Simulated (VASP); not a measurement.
**Ge: single point with PBEsol**

Ge:

```
Ge
1.0
     2.49424    0.00000    0.00000
    -1.24712    2.16008    0.00000
     0.00000    0.00000    4.07132
Ge
2
Cartesian
  0.0000 1.4401 1.0178
  1.2471 0.7200 3.0535
```

This isn't the form of Ge at room conditions, which is diamond.

```
Program                : VASP 6.6.1
Task                   : single point
Functional             : PBEsol
Potentials or basis    : VASP PAW PBE potentials, release 64 (Ge_d)
Cutoff                 : 520 eV
k mesh                 : 17 × 17 × 9
Occupations            : fermi-dirac, width 0.08 eV
Spin                   : no spin polarisation
Dipole correction      : no
Further INCAR settings : ALGO = Normal; EDIFF = 1e-06; NBANDS = 21
```

The pressure is 120.4 GPa and the band gap on the k mesh is zero (bands 14 and 15 overlap by 15.83 eV).

Levels at points of the mesh, in eV from the Fermi level:
```csv
k point,band 11,band 12,band 13,band 14,band 15,band 16,band 17,band 18
"(0.00, 0.00, 0.00)",-19.39,-9.99,-9.63,11.02,11.02,13.58,13.58,15.08
```

It took 35 s on 1 thread of Intel Xeon 8481C, on a shared host, peak memory 0.18 GiB.

Caveat: the cell stands under pressure; the PAW data sets were made with another functional, which shifts forces and pressure a little.
